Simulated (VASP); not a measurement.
Wanted: the native input for a VASP 6.6.1 run.

* Task: single point
* Functional: PBE
* Potentials or basis: VASP PAW PBE potentials, release 64 (Er, Os)
* Cutoff: 600 eV
* k mesh: 6 × 6 × 6
* Occupations: gaussian, width 0.1 eV
* Spin: collinear spin
* Starting moments: [0.0, 1.0] μB
* Dipole correction: no
* Further INCAR settings: ALGO = Normal; EDIFF = 1e-06; NBANDS = 26

The structure of ErOs lies in POSCAR:

```
ErOs
1.0
    0.0000000000      2.8233141240      2.8233141240
    2.8233141240      0.0000000000      2.8233141240
    2.8233141240      2.8233141240      0.0000000000
Er Os
1 1
Direct
    0.0000000000      0.0000000000      0.0000000000
    0.5000000000      0.5000000000      0.5000000000
```

The cell was generated, and may not be a known phase.

The input as run:

INCAR

```
ALGO = Normal
EDIFF = 1E-6
ENCUT = 600
GGA = PE
GGA_COMPAT = False
ISIF = 2
ISMEAR = 0
ISPIN = 2
LASPH = True
LCHARG = False
LMAXMIX = 6
LORBIT = 11
LREAL = False
LWAVE = False
MAGMOM = 0 1
NBANDS = 26
NELM = 200
PREC = Accurate
SIGMA = 0.1
```

KPOINTS

```
k-points
0
Gamma
  6 6 6
```

Potentials or basis: VASP PAW PBE potentials, release 64 (Er, Os).

Run with:

```sh
$ cat potpaw_PBE.64/Er/POTCAR potpaw_PBE.64/Os/POTCAR > POTCAR
$ mpirun -np 1 vasp_std > vasp.out
```

Results of the run:

```yaml
Pressure: -0.5 GPa
Band_gap_on_the_k_mesh: zero (filled and empty bands overlap)
Net_moment: 3.97 μB per cell
Site_moments: Er +2.71; Os +1.23 μB
Valence_electrons_inside_the_program's_atomic_spheres: Er 19.66; Os 7.07
```

Caveat: the magnetic or orbital state may not be the lowest; spin-orbit coupling is left out, which moves the levels of the heavy elements; semilocal functionals describe open f shells poorly, which spoils levels, moments and volumes.

Run time: 120 s on 1 thread of Intel(R) Xeon(R) Processor (Emerald Rapids), on a shared host, peak memory 0.24 GiB.
